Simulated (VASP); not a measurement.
Sb2Te4O:

```xyz
7
Lattice="0.0000 4.8666 4.8666 4.8666 0.0000 4.8666 4.8666 4.8666 0.0000" Properties=species:S:1:pos:R:3 pbc="T T T"
Sb    7.2999    7.2999    7.2999
Sb    0.0000    0.0000    0.0000
Te    3.3846    3.3846    3.3846
Te    6.3486    6.3486    3.3846
Te    6.3486    3.3846    6.3486
Te    3.3846    6.3486    6.3486
O     4.8666    4.8666    4.8666
```

The cell was generated, and may not be a known phase.

```yaml
Program: VASP 6.6.1
Task: relaxation of cell and atoms
Functional: PBE
Potentials_or_basis: VASP PAW PBE potentials, release 64 (Sb, Te, O)
Cutoff: 600 eV
k_mesh: 2 × 2 × 2
Occupations: gaussian, width 0.15 eV
Spin: no spin polarisation
```

At the start: pressure 3.4 GPa; volume 32.93 Å³/atom.

Q: Where does the relaxation end?

A: Over 7 steps the energy falls by 445.1 meV/atom and the volume is 29.65 Å³/atom (-10.0 %); space group F-43m (No. 216, to 0.1 Å) before and after.

The path:
| step | energy change (eV) | largest force (eV/Å) | pressure (GPa) | volume (Å³) |
| --- | --- | --- | --- | --- |
| 1 | 0.0000 | 6.3219 | 3.39 | 230.52 |
| 2 | -1.9613 | 0.4978 | -6.06 | 254.54 |
| 3 | -2.2296 | 0.7818 | -5.17 | 245.96 |
| 4 | -3.0819 | 0.2486 | -1.40 | 213.50 |
| 5 | -3.0923 | 0.4315 | -0.75 | 210.35 |
| 6 | -3.1155 | 0.0980 | 0.00 | 207.14 |
| 7 | -3.1160 | 0.0238 | -0.11 | 207.56 |

Final structure:
```xyz
7
Lattice="0.0000 4.6994 4.6994 4.6994 0.0000 4.6994 4.6994 4.6994 0.0000" Properties=species:S:1:pos:R:3 pbc="T T T"
Sb    7.0491    7.0491    7.0491
Sb    0.0000    0.0000    0.0000
Te    3.4174    3.4174    3.4174
Te    5.9813    5.9813    3.4174
Te    5.9813    3.4174    5.9813
Te    3.4174    5.9813    5.9813
O     4.6994    4.6994    4.6994
```

Caveat: the k points lie up to 0.58 Å⁻¹ apart in the final cell, too coarse for converged energies and pressures of a metal.

Timing: the PBE cell relaxation behind this (7 atoms in its input) took 6.9 min (wall time) on one MPI rank of Intel Xeon 8481C. Command: `mpirun -np 1 vasp_std > vasp.out`. The host was shared, so the time is rough.
